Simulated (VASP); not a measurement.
# Ti3H in VASP: notebook

Runs on Ti3H. Level: PBE. Tasks: single point.

All numbers are computed with VASP 6.6.1; they aren't measurements. Logs are shortened: lines on timing, memory, paths and dates and some standing lists are left out, and cuts for length are marked.

### Step 1. The cell of the first run

The cell holds a slab with vacuum, 8 atoms: a = 4.604 Å, b = 4.604 Å, c = 22.497 Å, α = 90.00°, β = 90.00°, γ = 120.00°.

### Step 2. Single point, PBE

Contents of INCAR:

```
SYSTEM = Ti3H
PREC = Accurate
ENCUT = 520
EDIFF = 1E-6
ISMEAR = 0
SIGMA = 0.1
LREAL = .FALSE.
LASPH = .TRUE.
NELM = 60
ALGO = Normal
ISIF = 2
LWAVE = .FALSE.
LCHARG = .FALSE.
LDIPOL = .TRUE.
IDIPOL = 3
DIPOL = 0.5 0.5 0.325
GGA = PE
NBANDS = 47
```

Contents of KPOINTS:

```
Automatic mesh
0
G
  6 6 1
  0 0 0
```

Contents of POSCAR:

```
Ti3H
1.0
    4.6037402164      0.0000000000      0.0000000000
   -2.3018701082      3.9869559799      0.0000000000
    0.0000000000      0.0000000000     22.4968206792
Ti H
6 2
Direct
    0.6666666667      0.3333333333      0.1778029019
    0.3333333333      0.6666666667      0.2195747837
    0.0000000000      0.0000000000      0.2613466656
    0.6666666667      0.3333333333      0.2980472718
    0.3333333333      0.6666666667      0.3304570052
    0.0000000000      0.0000000000      0.3776898434
    0.3717347261      1.0000000000      0.4688138306
    0.6282652739      1.0000000000      0.4688138306
```

Potentials or basis: VASP PAW PBE potentials, release 64 (Ti_sv, H).

On the command line:

```bash
$ cat potpaw_PBE.64/Ti_sv/POTCAR potpaw_PBE.64/H/POTCAR > POTCAR
$ mpirun -np 1 vasp_std > vasp.out
```

OUTCAR:

```text
SYSTEM = Ti3H
   PREC = Accurate
   ENCUT = 520
   EDIFF = 1E-6
   ISMEAR = 0
   LREAL = .FALSE.
   LASPH = .TRUE.
   NELM = 60
   ISIF = 2
   GGA = PE

 ion  position               nearest neighbor table
   1  0.667  0.333  0.178-   4 2.71   2 2.82   2 2.82   2 2.82
   2  0.333  0.667  0.220-   5 2.49   1 2.82   1 2.82   3 2.82   1 2.82   3 2.82   3 2.82
   3  0.000  0.000  0.261-   6 2.62   4 2.78   4 2.78   4 2.78   2 2.82   2 2.82   2 2.82
   4  0.667  0.333  0.298-   1 2.71   5 2.76   5 2.76   5 2.76   3 2.78   3 2.78   3 2.78
   5  0.333  0.667  0.330-   2 2.49   4 2.76   4 2.76   4 2.76   6 2.86   6 2.86   6 2.86
   6  0.000  0.000  0.378-   3 2.62   5 2.86   5 2.86   5 2.86
   7  0.372  0.000  0.469-
   8  0.628  0.000  0.469-

  LATTYP: Found a hexagonal cell.
 ALAT       =     4.6037402164
 C/A-ratio  =     4.8866399105

  Lattice vectors:

 A1 = (   4.6037402164,   0.0000000000,   0.0000000000)
 A2 = (  -2.3018701082,   3.9869559799,   0.0000000000)
 A3 = (   0.0000000000,   0.0000000000,  22.4968206792)

Analysis of symmetry for initial positions (statically):
=====================================================================
 Subroutine PRICEL returns:
 Original cell was already a primitive cell.

 Routine SETGRP: Setting up the symmetry group for a
 hexagonal supercell.

 Subroutine GETGRP returns: Found  2 space group operations
 (whereof  2 operations were pure point group operations)
 out of a pool of 24 trial point group operations.

The static configuration has the point symmetry C_1h.

Analysis of symmetry for dynamics (positions and initial velocities):
=====================================================================
 Subroutine PRICEL returns:
 Original cell was already a primitive cell.

 Routine SETGRP: Setting up the symmetry group for a
 hexagonal supercell.

 Subroutine GETGRP returns: Found  2 space group operations
 (whereof  2 operations were pure point group operations)
 out of a pool of 24 trial point group operations.

The dynamic configuration has the point symmetry C_1h.

 Subroutine INISYM returns: Found  2 space group operations
 (whereof  2 operations are pure point group operations),
 and found     1 'primitive' translations

----------------------------------------------------------------------------------------
[... 103 lines left out ...]
   PSTRESS=    0.0 pullay stress
   NELECT =      74.0000    total number of electrons
   NUPDOWN=      -1.0000    fix difference up-down
   EMIN   =  10.00;   EMAX   =-10.00  energy-range for DOS
   EFERMI =   0.00;   METHOD = LEGACY
   ISMEAR =     0;   SIGMA  =   0.10  broadening in eV -4-tet -1-fermi 0-gaus
   EFERMI_NEDOS =   21; number of points for ismear=-14 and -15
   IALGO  =     38    algorithm
   IMIX   =      4    mixing-type and parameters
     AMIX     =   0.40;   BMIX     =  1.00
     AMIX_MAG =   1.60;   BMIX_MAG =  1.00
  volume/ion in A,a.u.               =      51.62       348.32
  Fermi-wavevector in a.u.,A,eV,Ry     =   0.922984  1.744187 11.590801  0.851900
  Thomas-Fermi vector in A             =   2.048571
   LORBIT       =      0    0 simple, 1 ext, 2 COOP (PROOUT), +10 PAW based schemes
   GGA     = PE    functional components
   LHFCALC =     F    Hartree Fock is set to
   AEXX    =    0.0000 exact exchange contribution
   IVDW    =     0    specifies the selected vdW correction
   LEPSILON=     F    determine dielectric tensor
   LRPA    =     F    only Hartree local field effects (RPA)
 non-spin polarized calculation
 Gauss-broadening in eV      SIGMA  =   0.10
  energy-cutoff  :      520.00
  volume of cell :      412.93
 maximum number of plane-waves:     11163
 NGX is ok and might be reduce to    36

 dipolmoment           0.000000      0.000000     -0.003385 electrons x Angstroem

 number of electron      73.9999981 magnetization

 dipolmoment           0.000000      0.000000      0.071320 electrons x Angstroem

 Free energy of the ion-electron system (eV)
  ---------------------------------------------------
  ext. energy  EPLUGINS =         0.00000000
  ---------------------------------------------------
  free energy    TOTEN  =       -47.12948350 eV

  energy without entropy =      -47.05461822  energy(sigma->0) =      -47.09205086

 E-fermi :  -0.6069     XC(G=0):  -4.1339

 val. band max:       -0.6515141207   @ k =   0.1667   0.1667   0.0000
 cond. band min:      -0.6053019139   @ k =   0.3333   0.3333   0.0000
 fundamental gap:      0.0462122068
 Fermi energy:        -0.6069484538

 k-point     1 :       0.0000    0.0000    0.0000
  band No.  band energies     occupation
      1     -57.6773      2.00000
      2     -57.5787      2.00000
      3     -57.0894      2.00000
      4     -56.9783      2.00000
      5     -56.9188      2.00000
      6     -56.8208      2.00000
[... 639 lines left out ...]
     46       0.7397      0.00000
     47       0.8209      0.00000

------------------------ aborting loop because EDIFF is reached ----------------------------------------

 vacuum level on the upper side and lower side of the slab       (xc-potential included)         0.160        -0.530

  FORCE on cell =-STRESS in cart. coord.  units (eV):
  Direction    XX          YY          ZZ          XY          YZ          ZX
  --------------------------------------------------------------------------------------
  -------------------------------------------------------------------------------------
  Total       -8.4281724     -3.2037221     -1.5872976      0.0000000     -0.2162427      0.0000000
  in kB      -32.7017201    -12.4305981     -6.1587921      0.0000000     -0.8390322      0.0000000
  external PRESSURE =     -17.0970368 kB  Pullay stress =       0.0000000 kB

 VOLUME and BASIS-vectors are now :
 -----------------------------------------------------------------------------
  energy-cutoff  :      520.00
  volume of cell :      412.93
      direct lattice vectors                 reciprocal lattice vectors
     4.603740216  0.000000000  0.000000000     0.217214689  0.125408959  0.000000000
    -2.301870108  3.986955980  0.000000000     0.000000000  0.250817918  0.000000000
     0.000000000  0.000000000 22.496820679     0.000000000  0.000000000  0.044450725

 POSITION                                       TOTAL-FORCE (eV/Angst)
 -----------------------------------------------------------------------------------
      2.30187      1.32899      4.00000        -0.000000     -0.000136      0.112485
     -0.00000      2.65797      4.93973         0.000000     -0.073258      0.516779
      0.00000      0.00000      5.87947         0.000000      0.005619     -0.395953
      2.30187      1.32899      6.70512        -0.000000      0.093917     -0.146193
     -0.00000      2.65797      7.43423         0.000000      0.064000      0.018936
      0.00000      0.00000      8.49682         0.000000      0.020336      0.123394
      1.71137      0.00000     10.54682         3.282587     -0.055239     -0.114724
      2.89237      0.00000     10.54682        -3.282587     -0.055239     -0.114724
 -----------------------------------------------------------------------------------
    total drift:                               -0.000000     -0.000021      0.000098

  FREE ENERGIE OF THE ION-ELECTRON SYSTEM (eV)
  ---------------------------------------------------
  free  energy   TOTEN  =       -47.1294834975 eV

  energy  without entropy=      -47.0546182159  energy(sigma->0) =      -47.09205086

 vacuum level on the upper side and lower side of the slab         3.404         2.697
```

It took 7.4 min on 1 thread of AMD EPYC 9R45 (Zen 5), shared host; peak memory 0.53 GiB.

Results:

| Quantity | Value |
| --- | --- |
| Free energy | -47.1295 eV |
| Largest force | 3.285 eV/Å |
| Band gap on the k mesh | zero (bands 37 and 38 overlap by 0.26 eV) |

Forces in eV/Å, atoms in the order of the input:
```
Ti   0.000  0.000  0.112
Ti   0.000 -0.073  0.517
Ti   0.000  0.006 -0.396
Ti   0.000  0.094 -0.146
Ti   0.000  0.064  0.019
Ti   0.000  0.020  0.123
H    3.283 -0.055 -0.115
H   -3.283 -0.055 -0.115
```

Levels at points of the mesh, in eV from the Fermi level:
```tsv
k point	band 34	band 35	band 36	band 37	band 38	band 39	band 40	band 41
(0.00, 0.00, 0.00)	-0.46	-0.45	-0.17	-0.17	-0.15	0.03	0.03	0.56
(0.50, 0.00, 0.00)	-0.37	-0.31	-0.21	-0.11	0.02	0.12	0.31	0.42
(0.00, 0.50, 0.00)	-0.38	-0.32	-0.27	-0.11	0.04	0.11	0.40	0.61
```

### Step 3. Single point, PBE

Contents of INCAR:

```
ALGO = Normal
DIPOL = 0.5 0.5 0.336
EDIFF = 1E-7
ENCUT = 520
GGA = PE
IDIPOL = 3
ISIF = 2
ISMEAR = 0
LASPH = True
LCHARG = False
LDIPOL = True
LREAL = False
LWAVE = False
NBANDS = 47
NELM = 100
PREC = Accurate
SIGMA = 0.1
```

Contents of KPOINTS:

```
k-points
0
Gamma
  6 6 1
```

POSCAR, as its differences from that of step 2:

```diff
@@ -14,3 +14,3 @@
     0.0000000000      0.0000000000      0.3776898434
-    0.3717347261      1.0000000000      0.4688138306
-    0.6282652739      1.0000000000      0.4688138306
+    0.3717347261      1.0000000000      0.5110420198
+    0.6282652739      1.0000000000      0.5110420198
```

Potentials or basis: VASP PAW PBE potentials, release 64 (Ti_sv, H).

On the command line:

```bash
$ cat potpaw_PBE.64/Ti_sv/POTCAR potpaw_PBE.64/H/POTCAR > POTCAR
$ mpirun -np 1 vasp_std > vasp.out
```

OUTCAR:

```text
EDIFF = 1E-7
   ENCUT = 520
   GGA = PE
   ISIF = 2
   ISMEAR = 0
   LASPH = True
   LREAL = False
   NELM = 100
   PREC = Accurate

 ion  position               nearest neighbor table
   1  0.667  0.333  0.178-   4 2.71   2 2.82   2 2.82   2 2.82
   2  0.333  0.667  0.220-   5 2.49   1 2.82   1 2.82   3 2.82   1 2.82   3 2.82   3 2.82
   3  0.000  0.000  0.261-   6 2.62   4 2.78   4 2.78   4 2.78   2 2.82   2 2.82   2 2.82
   4  0.667  0.333  0.298-   1 2.71   5 2.76   5 2.76   5 2.76   3 2.78   3 2.78   3 2.78
   5  0.333  0.667  0.330-   2 2.49   4 2.76   4 2.76   4 2.76   6 2.86   6 2.86   6 2.86
   6  0.000  0.000  0.378-   3 2.62   5 2.86   5 2.86   5 2.86
   7  0.372  0.000  0.511-
   8  0.628  0.000  0.511-

[... 856 lines left out ...]
  external PRESSURE =     -18.1156244 kB  Pullay stress =       0.0000000 kB

 VOLUME and BASIS-vectors are now :
 -----------------------------------------------------------------------------
  energy-cutoff  :      520.00
  volume of cell :      412.93
      direct lattice vectors                 reciprocal lattice vectors
     4.603740216  0.000000000  0.000000000     0.217214689  0.125408959  0.000000000
    -2.301870108  3.986955980  0.000000000     0.000000000  0.250817918  0.000000000
     0.000000000  0.000000000 22.496820679     0.000000000  0.000000000  0.044450725

 POSITION                                       TOTAL-FORCE (eV/Angst)
 -----------------------------------------------------------------------------------
      2.30187      1.32899      4.00000        -0.000000      0.009219      0.138003
     -0.00000      2.65797      4.93973        -0.000000     -0.023609      0.501717
      0.00000      0.00000      5.87947        -0.000000     -0.001886     -0.535022
      2.30187      1.32899      6.70512         0.000000      0.021883     -0.047079
     -0.00000      2.65797      7.43423         0.000000      0.010462     -0.025578
      0.00000      0.00000      8.49682         0.000000     -0.015495     -0.023535
      1.71137      0.00000     11.49682         4.450674     -0.000287     -0.004252
      2.89237      0.00000     11.49682        -4.450674     -0.000287     -0.004252
 -----------------------------------------------------------------------------------
    total drift:                               -0.000000     -0.000001      0.000068

  FREE ENERGIE OF THE ION-ELECTRON SYSTEM (eV)
  ---------------------------------------------------
  free  energy   TOTEN  =       -47.0361501673 eV

  energy  without entropy=      -46.9665519366  energy(sigma->0) =      -47.00135105

 vacuum level on the upper side and lower side of the slab         3.131         2.977
```

stdout:

```text
POSCAR found type information on POSCAR TiH
 POSCAR found :  2 types and       8 ions
 scaLAPACK will be used
 LDA part: xc-table for (Slater+PW92), standard interpolation
 POSCAR, INCAR and KPOINTS ok, starting setup
 FFT: planning ... GRIDC
 FFT: planning ... GRID_SOFT
 FFT: planning ... GRID
 WAVECAR not read
 entering main loop
```

Wall time 7.8 min (1 thread of AMD EPYC 9R45 (Zen 5), shared host); peak memory 0.53 GiB.

What came out:

```
Free energy            : -47.0362 eV
Largest force          : 4.451 eV/Å
Band gap on the k mesh : zero (bands 37 and 38 overlap by 0.22 eV)
```

Forces in eV/Å, atoms in the order of the input:
```
Ti   0.000  0.009  0.138
Ti   0.000 -0.024  0.502
Ti   0.000 -0.002 -0.535
Ti   0.000  0.022 -0.047
Ti   0.000  0.010 -0.026
Ti   0.000 -0.015 -0.024
H    4.451  0.000 -0.004
H   -4.451  0.000 -0.004
```

(Continued in part 2 of 2.)

The gap in the log of VASP goes by the Fermi energy; the results here count the filled bands.